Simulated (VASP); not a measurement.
SiC2: single point with PBE

SiC2:

```
Si C
1.0
     2.54916    0.00003   -0.00011
    -0.00010    4.39869    0.00003
    -0.00042    0.00010    9.01431
Si C
4 8
Direct
  0.00001 0.33208 0.75001
  0.49999 0.83211 0.74999
  0.50008 0.16787 0.25000
  0.99996 0.66790 0.25000
  0.99998 0.33308 0.97654
  0.49998 0.83307 0.97654
  0.99998 0.33308 0.52345
  0.50000 0.83309 0.52345
  0.49999 0.16693 0.47655
  0.00000 0.66694 0.47655
  0.49999 0.16693 0.02346
  0.00002 0.66693 0.02346
```

* Program: VASP 6.6.1
* Task: single point
* Functional: PBE
* Potentials or basis: VASP PAW PBE potentials, release 64 (Si, C)
* Cutoff: 520 eV
* k mesh: 8 × 6 × 4
* Occupations: gaussian, width 0.2 eV
* Spin: no spin polarisation
* Dipole correction: no
* Further INCAR settings: ALGO = Normal; EDIFF = 1e-06; NBANDS = 36

| Item | Value |
| --- | --- |
| Pressure | 0.3 GPa |
| Largest force | 0.017 eV/Å |
| Band gap on the k mesh | zero (bands 24 and 25 overlap by 3.55 eV) |

Forces on the atoms (eV/Å):
```
Si   0.000  0.002 -0.001
Si   0.000  0.000  0.001
Si  -0.001  0.001 -0.001
Si   0.000 -0.001  0.001
C    0.001 -0.001 -0.013
C    0.002  0.001 -0.015
C    0.002  0.000  0.016
C    0.000 -0.001  0.017
C   -0.001  0.002 -0.016
C   -0.001 -0.001 -0.017
C    0.000  0.000  0.014
C   -0.003 -0.001  0.014
```

Stress tensor (GPa, compression positive):
```
 0.31  0.00  0.02
 0.00  0.28 -0.01
 0.02 -0.01  0.16
```

Levels at points of the mesh, in eV from the Fermi level:
| k point | band 20 | band 21 | band 22 | band 23 | band 24 | band 25 | band 26 | band 27 | band 28 | band 29 |
| --- | --- | --- | --- | --- | --- | --- | --- | --- | --- | --- |
| (0.00, 0.00, 0.00) | -2.48 | -2.47 | -2.41 | -2.40 | 0.77 | 1.72 | 3.88 | 4.50 | 5.21 | 5.28 |
| (0.50, 0.00, 0.00) | -3.07 | -2.64 | -2.64 | -2.31 | -2.31 | -0.44 | -0.44 | 0.01 | 0.01 | 3.01 |
| (0.00, 0.50, 0.00) | -3.51 | -2.02 | -2.02 | 0.49 | 0.49 | 3.96 | 3.96 | 4.77 | 4.77 | 5.49 |
| (0.50, 0.50, 0.00) | -4.96 | -4.88 | -4.88 | -3.23 | -3.23 | 0.74 | 0.74 | 1.71 | 1.71 | 4.50 |
| (0.00, 0.00, 0.50) | -2.48 | -2.41 | -2.41 | 0.59 | 0.59 | 0.61 | 0.61 | 5.42 | 5.42 | 5.77 |
| (0.50, 0.00, 0.50) | -3.98 | -2.67 | -2.67 | -2.66 | -2.66 | -0.40 | -0.40 | -0.40 | -0.39 | 3.98 |
| (0.00, 0.50, 0.50) | -4.38 | 0.00 | 0.00 | 0.00 | 0.00 | 4.19 | 4.19 | 4.19 | 4.19 | 5.58 |
| (0.50, 0.50, 0.50) | -5.59 | -3.21 | -3.21 | -3.21 | -3.21 | 0.59 | 0.59 | 0.59 | 0.59 | 5.54 |

It took 5.8 min on 1 thread of Intel(R) Xeon(R) Platinum 8259CL CPU @ 2.50GHz (Skylake/Cascade Lake), with other jobs on the host, peak memory 0.38 GiB.
